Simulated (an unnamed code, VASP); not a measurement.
# HfOs in VASP and in the unnamed code

```
Hf Os
1.0
     3.23900    0.00000    0.00000
     0.00000    3.23900    0.00000
     0.00000    0.00000    3.23900
Hf Os
1 1
Direct
  0.02500 0.02500 0.02500
  0.47500 0.47500 0.47500
```

Change from the starting cell: shortest bond scaled by 1.1, LAPW.

Alike in both runs: task single point; functional PBEsol; k mesh 9 × 9 × 9; occupations fermi-dirac, width 0.05 eV; no spin polarisation.

```csv
,VASP,unnamed code
version,VASP 6.6.1,unnamed code
potentials or method,"VASP PAW PBE potentials, release 64 (Hf_pv, Os), cutoff 520 eV","all-electron LAPW, scalar-relativistic"
```

The unnamed code gave:

* pressure (GPa): 3.3
* traceless stress, the component that is largest in VASP (GPa): 2.84
* rms of the force components (eV/Å): 1.359

**Question.** Which values does VASP return?

**Answer.** Pressure (GPa): 2.5; traceless stress, the component that is largest in VASP (GPa): 2.85; rms of the force components (eV/Å): 1.340.

VASP's potentials were made for PBE, not for PBEsol. Atom by atom the forces differ by 0.019 eV/Å (rms over components). The unnamed code ran all-electron here, and VASP with PAW potentials.

Neither program's run includes spin-orbit coupling.

Run times:

|  | VASP | unnamed code |
| --- | --- | --- |
| wall time | not given | 123 s |
| run on | 1 core | 1 thread |
| processor | Intel Xeon Platinum 8488C (Sapphire Rapids) | Arm Neoverse V1 |
| launch command | `mpirun -np 1 vasp_std > vasp.out` | `dft run input.yaml --threads 1 --pin off --max-ram 2048MiB --backend cpu --events-out ev --progress --plain --runs-dir out` |

Each time is that of a single run on a host shared with other jobs, which can slow it. A run may also have computed things that aren't shown. The unnamed code was a development build.
